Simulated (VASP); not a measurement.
# ScRu3 (Pm-3m) in VASP: single point with PBE

Aim: the single point of ScRu3 with PBE.

Everything below comes from runs of VASP 6.6.1. Logs are shortened: lines on timing, memory, paths and dates and some standing lists are left out, and cuts for length are marked.

**1. The cell of the first run**

The structure is cubic, space group Pm-3m (No. 221). Conventional cell: a = 3.974 Å, b = 3.974 Å, c = 3.974 Å, α = 90.00°, β = 90.00°, γ = 90.00°. Within 3.7 Å of Ru (site symmetry 4/mmm) lie 8 Ru at 2.81 Å and 4 Sc at 2.81 Å. Sc (site symmetry m-3m) has 12 Ru at 2.81 Å within 3.7 Å.

**2. Single point, PBE**

File POSCAR:

```
ScRu3
1.0
    3.9743900000      0.0000000000      0.0000000000
    0.0000000000      3.9743900000      0.0000000000
    0.0000000000      0.0000000000      3.9743900000
Ru Sc
3 1
Direct
    0.0000000000      0.5000000000      0.5000000000
    0.5000000000      0.0000000000      0.5000000000
    0.5000000000      0.5000000000      0.0000000000
    0.0000000000      0.0000000000      0.0000000000
```

File INCAR.step1:

```
SYSTEM = ScRu3
PREC     = Accurate       ! precision mode
ENCUT    = 400            ! plane-wave cutoff, eV
EDIFF    = 1E-6           ! SCF threshold, eV
ISMEAR   = -1             ! smearing method
SIGMA    = 0.1            ! smearing width, eV
LREAL    = .FALSE.        ! projectors in reciprocal space
LASPH    = .TRUE.         ! aspherical terms in the spheres
NELM     = 120            ! most SCF steps
ALGO     = Normal         ! electronic algorithm
ISIF     = 2              ! what is computed and relaxed
LWAVE    = .FALSE.        ! write WAVECAR
LCHARG   = .TRUE.         ! write CHGCAR
LMAXMIX  = 4              ! l up to which the mixer works
GGA      = PE             ! functional
NBANDS   = 34             ! bands
GGA_COMPAT= .FALSE.      
NEDOS    = 2001           ! points of the DOS
LORBIT   = 11             ! projections on sites
```

File KPOINTS.step1:

```
Automatic mesh
0
G
  9 9 9
  0 0 0
```

File INCAR.step2:

```
SYSTEM = ScRu3
PREC     = Accurate       ! precision mode
ENCUT    = 400            ! plane-wave cutoff, eV
EDIFF    = 1E-6           ! SCF threshold, eV
ISMEAR   = -5             ! smearing method
SIGMA    = 0.1            ! smearing width, eV
LREAL    = .FALSE.        ! projectors in reciprocal space
LASPH    = .TRUE.         ! aspherical terms in the spheres
NELM     = 120            ! most SCF steps
ALGO     = Normal         ! electronic algorithm
ISIF     = 2              ! what is computed and relaxed
LWAVE    = .FALSE.        ! write WAVECAR
LCHARG   = .FALSE.        ! write CHGCAR
LMAXMIX  = 4              ! l up to which the mixer works
GGA      = PE             ! functional
LORBIT   = 10             ! projections on sites
NBANDS   = 34             ! bands
NEDOS    = 1001           ! points of the DOS
ICHARG   = 11             ! starting density
GGA_COMPAT= .FALSE.
```

File KPOINTS.step2:

```
Automatic mesh
0
G
  14 14 14
  0 0 0
```

Potentials or basis: VASP PAW PBE potentials, release 64 (Ru_pv, Sc_sv).

Started as:

```bash
$ cat potpaw_PBE.64/Ru_pv/POTCAR potpaw_PBE.64/Sc_sv/POTCAR > POTCAR
$ cp INCAR.step1 INCAR
$ cp KPOINTS.step1 KPOINTS
$ mpirun -np 1 vasp_std > vasp.out
$ cp INCAR.step2 INCAR
$ cp KPOINTS.step2 KPOINTS
$ mpirun -np 1 vasp_std > vasp.out
```

OUTCAR:

```text
SYSTEM = ScRu3
   PREC = Accurate
   ENCUT = 400
   EDIFF = 1E-6
   ISMEAR = -5
   LREAL = .FALSE.
   LASPH = .TRUE.
   NELM = 120
   ISIF = 2
   GGA = PE
   LORBIT = 10
   ICHARG = 11

 ion  position               nearest neighbor table
   1  0.000  0.500  0.500-   2 2.81   3 2.81   4 2.81   3 2.81   4 2.81   2 2.81   4 2.81   4 2.81
                             2 2.81   3 2.81   3 2.81   2 2.81
   2  0.500  0.000  0.500-   1 2.81   3 2.81   4 2.81   3 2.81   4 2.81   1 2.81   3 2.81   3 2.81
                             1 2.81   4 2.81   4 2.81   1 2.81
   3  0.500  0.500  0.000-   1 2.81   2 2.81   4 2.81   1 2.81   2 2.81   2 2.81   4 2.81   2 2.81
                             1 2.81   4 2.81   1 2.81   4 2.81
   4  0.000  0.000  0.000-   1 2.81   2 2.81   3 2.81   1 2.81   2 2.81   1 2.81   3 2.81   1 2.81
                             2 2.81   3 2.81   2 2.81   3 2.81

  LATTYP: Found a simple cubic cell.
 ALAT       =     3.9743900000

  Lattice vectors:

 A1 = (   3.9743900000,   0.0000000000,   0.0000000000)
 A2 = (   0.0000000000,   3.9743900000,   0.0000000000)
 A3 = (   0.0000000000,   0.0000000000,   3.9743900000)

Analysis of symmetry for initial positions (statically):
=====================================================================
 Subroutine PRICEL returns:
 Original cell was already a primitive cell.

 Routine SETGRP: Setting up the symmetry group for a
 simple cubic supercell.

 Subroutine GETGRP returns: Found 48 space group operations
 (whereof 48 operations were pure point group operations)
 out of a pool of 48 trial point group operations.

The static configuration has the point symmetry O_h .

Analysis of symmetry for dynamics (positions and initial velocities):
=====================================================================
 Subroutine PRICEL returns:
 Original cell was already a primitive cell.

 Routine SETGRP: Setting up the symmetry group for a
 simple cubic supercell.

 Subroutine GETGRP returns: Found 48 space group operations
 (whereof 48 operations were pure point group operations)
 out of a pool of 48 trial point group operations.

The dynamic configuration has the point symmetry O_h .

 Subroutine INISYM returns: Found 48 space group operations
 (whereof 48 operations are pure point group operations),
 and found     1 'primitive' translations

----------------------------------------------------------------------------------------

                                     Primitive cell

  volume of cell :      62.7786

  direct lattice vectors                    reciprocal lattice vectors
     3.974390000  0.000000000  0.000000000     0.251610939  0.000000000  0.000000000
     0.000000000  3.974390000  0.000000000     0.000000000  0.251610939  0.000000000
     0.000000000  0.000000000  3.974390000     0.000000000  0.000000000  0.251610939

  length of vectors
     3.974390000  3.974390000  3.974390000     0.251610939  0.251610939  0.251610939

  position of ions in fractional coordinates (direct lattice)
     0.000000000  0.500000000  0.500000000
     0.500000000  0.000000000  0.500000000
     0.500000000  0.500000000  0.000000000
     0.000000000  0.000000000  0.000000000

  ion indices of the primitive-cell ions
   primitive index   ion index
                 1           1
                 2           2
                 3           3
                 4           4

----------------------------------------------------------------------------------------

 KPOINTS: Automatic mesh

Automatic generation of k-mesh.
 Grid dimensions read from file:
 generate k-points for:   14   14   14

 Generating k-lattice:

  Cartesian coordinates                     Fractional coordinates (reciprocal lattice)
     0.017972210  0.000000000  0.000000000     0.071428571  0.000000000  0.000000000
     0.000000000  0.017972210  0.000000000     0.000000000  0.071428571  0.000000000
     0.000000000  0.000000000  0.017972210     0.000000000  0.000000000  0.071428571

  Length of vectors
     0.017972210  0.017972210  0.017972210

  Shift w.r.t. Gamma in fractional coordinates (k-lattice)
     0.000000000  0.000000000  0.000000000

 TETIRR: Found   1360 inequivalent tetrahedra from    16464

 Subroutine IBZKPT returns following result:
 ===========================================

 Found    120 irreducible k-points:

 Following reciprocal coordinates:
            Coordinates               Weight
  0.000000  0.000000  0.000000      1.000000
  0.071429  0.000000  0.000000      6.000000
  0.142857  0.000000  0.000000      6.000000
  0.214286  0.000000  0.000000      6.000000
  0.285714  0.000000  0.000000      6.000000
  0.357143  0.000000  0.000000      6.000000
[... 16 lines left out ...]
  0.285714  0.214286  0.000000     24.000000
  0.357143  0.214286  0.000000     24.000000
 [... further k-points ...]
   k-points           NKPTS =    120   k-points in BZ     NKDIM =    120   number of bands    NBANDS=     34
   number of dos      NEDOS =   1001   number of ions     NIONS =      4
   total plane-waves  NPLWV =  21952
   dimension x,y,z NGX =    28 NGY =   28 NGZ =   28
   dimension x,y,z NGXF=    56 NGYF=   56 NGZF=   56
   ions per type =               3   1
   NGX,Y,Z   is equivalent  to a cutoff of  11.71, 11.71, 11.71 a.u.
   NGXF,Y,Z  is equivalent  to a cutoff of  23.42, 23.42, 23.42 a.u.
 SYSTEM =  ScRu3
   PREC   = accura    normal or accurate (medium, high low for compatibility)
   ISTART =      0    job   : 0-new  1-cont  2-samecut
   ICHARG =     11    charge: 1-file 2-atom 10-const
   ISPIN  =      1    spin polarized calculation?
   LNONCOLLINEAR =      F non collinear calculations
   LSORBIT =      F    spin-orbit coupling
   LASPH  =      T    aspherical Exc in radial PAW
   ENCUT  =  400.0 eV  29.40 Ry    5.42 a.u.   6.48  6.48  6.48*2*pi/ulx,y,z
   NELM   =    120;   NELMIN=  2; NELMDL=  0     # of ELM steps
   EDIFF  = 0.1E-05   stopping-criterion for ELM
   LREAL  =      F    real-space projection
   EDIFFG = 0.1E-04   stopping-criterion for IOM
   NSW    =      0    number of steps for IOM
   IBRION =     -1    ionic relax: 0-MD 1-quasi-New 2-CG
   NFREE  =      0    steps in history (QN), initial steepest desc. (CG)
   ISIF   =      2    stress and relaxation
   ISYM   =      2    0-nonsym 1-usesym 2-fastsym
   POTIM  = 0.5000    time-step for ionic-motion
   TEBEG  =    0.0;   TEEND  =   0.0 temperature during run
   PSTRESS=    0.0 pullay stress
   NELECT =      53.0000    total number of electrons
   NUPDOWN=      -1.0000    fix difference up-down
   EMIN   =  10.00;   EMAX   =-10.00  energy-range for DOS
   EFERMI =   0.00;   METHOD = LEGACY
   ISMEAR =    -5;   SIGMA  =   0.10  broadening in eV -4-tet -1-fermi 0-gaus
   EFERMI_NEDOS =   21; number of points for ismear=-14 and -15
   IALGO  =     38    algorithm
   IMIX   =      4    mixing-type and parameters
     AMIX     =   0.40;   BMIX     =  1.00
     AMIX_MAG =   1.60;   BMIX_MAG =  1.00
  volume/ion in A,a.u.               =      15.69       105.91
  Fermi-wavevector in a.u.,A,eV,Ry     =   1.547259  2.923895 32.572482  2.394010
  Thomas-Fermi vector in A             =   2.652378
   LORBIT       =     10    0 simple, 1 ext, 2 COOP (PROOUT), +10 PAW based schemes
   GGA     = PE    functional components
   LHFCALC =     F    Hartree Fock is set to
   AEXX    =    0.0000 exact exchange contribution
   IVDW    =     0    specifies the selected vdW correction
   LEPSILON=     F    determine dielectric tensor
   LRPA    =     F    only Hartree local field effects (RPA)
 non-spin polarized calculation
 Fermi weights with tetrahedron method with Bloechl corrections
  energy-cutoff  :      400.00
  volume of cell :       62.78
 maximum number of plane-waves:      1189
 NGX is ok and might be reduce to    28

 number of electron      52.9999993 magnetization

 Free energy of the ion-electron system (eV)
  ---------------------------------------------------
  ext. energy  EPLUGINS =         0.00000000
  ---------------------------------------------------
  free energy    TOTEN  =       -33.96022371 eV

  energy without entropy =      -33.96022371  energy(sigma->0) =      -33.96022371

 E-fermi :   9.1724     XC(G=0): -12.8597

 val. band max:        9.1853189635   @ k =   0.4286   0.4286   0.3571
 cond. band min:       9.1171693321   @ k =   0.5000   0.0000   0.0000
 fundamental gap:     -0.0681496314
 Fermi energy:         9.1724352683

 k-point     1 :       0.0000    0.0000    0.0000
  band No.  band energies     occupation
      1     -39.0965      2.00000
      2     -33.2541      2.00000
      3     -33.2541      2.00000
      4     -33.2541      2.00000
      5     -32.9167      2.00000
      6     -32.9167      2.00000
[... 26 lines left out ...]
     33      13.5026      0.00000
     34      13.5031      0.00000

 k-point     2 :       0.0714    0.0000    0.0000
  band No.  band energies     occupation
      1     -39.0965      2.00000
      2     -33.2507      2.00000
      3     -33.2507      2.00000
      4     -33.2485      2.00000
      5     -32.9173      2.00000
      6     -32.9173      2.00000
[... 26 lines left out ...]
     33      13.4655      0.00000
     34      13.5561      0.00000

 k-point     3 :       0.1429    0.0000    0.0000
  band No.  band energies     occupation
      1     -39.0968      2.00000
      2     -33.2415      2.00000
      3     -33.2415      2.00000
      4     -33.2324      2.00000
      5     -32.9202      2.00000
      6     -32.9202      2.00000
[... 26 lines left out ...]
     33      13.3531      0.00000
     34      13.5148      0.00000
[... 704 lines left out ...]
 k-point    23 :       0.2857    0.2143    0.0000
  band No.  band energies     occupation
      1     -39.0983      2.00000
      2     -33.2423      2.00000
      3     -33.1830      2.00000
      4     -33.1019      2.00000
      5     -33.0163      2.00000
      6     -32.9360      2.00000
[... 26 lines left out ...]
     33      12.7201      0.00000
     34      13.5229      0.00000

 k-point    24 :       0.3571    0.2143    0.0000
  band No.  band energies     occupation
      1     -39.0986      2.00000
      2     -33.2338      2.00000
      3     -33.1648      2.00000
      4     -33.0713      2.00000
      5     -33.0404      2.00000
      6     -32.9435      2.00000
[... 26 lines left out ...]
     33      12.6799      0.00000
     34      13.4521      0.00000

 [... further k-points ...]

------------------------ aborting loop because EDIFF is reached ----------------------------------------

  FORCE on cell =-STRESS in cart. coord.  units (eV):
  Direction    XX          YY          ZZ          XY          YZ          ZX
  --------------------------------------------------------------------------------------
  -------------------------------------------------------------------------------------
  Total       -2.8402801     -2.8402801     -2.8402801     -0.0000000     -0.0000000      0.0000000
  in kB      -72.4870306    -72.4870306    -72.4870306     -0.0000000     -0.0000000      0.0000000
  external PRESSURE =     -72.4870306 kB  Pullay stress =       0.0000000 kB

 VOLUME and BASIS-vectors are now :
 -----------------------------------------------------------------------------
  energy-cutoff  :      400.00
  volume of cell :       62.78
      direct lattice vectors                 reciprocal lattice vectors
     3.974390000  0.000000000  0.000000000     0.251610939  0.000000000  0.000000000
     0.000000000  3.974390000  0.000000000     0.000000000  0.251610939  0.000000000
     0.000000000  0.000000000  3.974390000     0.000000000  0.000000000  0.251610939

 POSITION                                       TOTAL-FORCE (eV/Angst)
 -----------------------------------------------------------------------------------
      0.00000      1.98720      1.98720         0.000000      0.000000      0.000000
      1.98720      0.00000      1.98720         0.000000      0.000000      0.000000
      1.98720      1.98720      0.00000         0.000000      0.000000      0.000000
      0.00000      0.00000      0.00000         0.000000      0.000000      0.000000
 -----------------------------------------------------------------------------------
    total drift:                                0.000000      0.000000      0.000000

  FREE ENERGIE OF THE ION-ELECTRON SYSTEM (eV)
  ---------------------------------------------------
  free  energy   TOTEN  =       -33.9602237122 eV

  energy  without entropy=      -33.9602237122  energy(sigma->0) =      -33.96022371

 total charge

# of ion       s       p       d       tot
------------------------------------------
    1        0.385   6.194   5.984  12.563
    2        0.385   6.194   5.984  12.563
    3        0.385   6.194   5.984  12.563
    4        2.264   6.214   1.175   9.654
--------------------------------------------------
tot          3.420  24.796  19.127  47.343
```

It took 2.5 min on 1 thread of Intel Xeon (Emerald Rapids), shared host; peak memory 0.26 GiB.

What came out:

- Valence electrons inside the program's atomic spheres: Ru 12.56; Sc 9.65
